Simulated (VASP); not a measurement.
Wanted: the native input for a VASP 6.6.1 run.

```yaml
Task: electric field gradients
Functional: PBEsol
Potentials_or_basis: VASP PAW PBE potentials, release 64 (Cd)
Cutoff: 400 eV
k_mesh: 14 × 14 × 7
Occupations: fermi-dirac, width 0.05 eV
Spin: no spin polarisation
Dipole_correction: no
Further_INCAR_settings: ALGO = Normal; EDIFF = 1e-08; NBANDS = 19
```

The structure of Cd lies in POSCAR:

```
Cd
1.0
    2.9788725081      0.0000000000      0.0000000000
   -1.4894362540      2.5797792666      0.0000000000
    0.0000000000      0.0000000000      5.6738265000
Cd
2
Direct
    0.3333333333      0.6666666667      0.2500000000
    0.6666666667      0.3333333333      0.7500000000
```

This cell differs from its parent crystal: zz strain of +1 %.

These files were run (other wordings do the same):

INCAR

```
SYSTEM = Cd
ALGO = Normal ; EDIFF = 1E-8
ENCUT = 400 ; GGA = PS
GGA_COMPAT = .FALSE. ; ISIF = 2
ISMEAR = -1 ; LASPH = .TRUE.
LCHARG = .FALSE. ; LEFG = .TRUE.
LREAL = .FALSE. ; LWAVE = .FALSE.
NBANDS = 19 ; NELM = 120
PREC = Accurate ; SIGMA = 0.05
```

KPOINTS

```
k-points
0
G
  14 14 7
  0 0 0
```

Potentials or basis: VASP PAW PBE potentials, release 64 (Cd).

Run with:

```bash
$ cat potpaw_PBE.64/Cd/POTCAR > POTCAR
$ mpirun -np 1 vasp_std > vasp.out
```

Results of the run:

```json
{
 "Pressure": "-2.3 GPa",
 "Band gap on the k mesh": "zero (bands 12 and 13 overlap by 4.38 eV)",
 "Largest electric field gradient by atom": "Cd +86.9 V/Å²"
}
```

Caveat: the cell differs from its parent crystal (zz strain of +1 %); without QUAD_EFG the Cq values of the log hold for a quadrupole moment of 1 mb, not for the nuclei; the PAW data sets were made with another functional, which shifts forces and pressure a little.

Run time: 22 s on 1 thread of Intel Xeon 8481C, with other jobs on the host, peak memory 0.17 GiB.
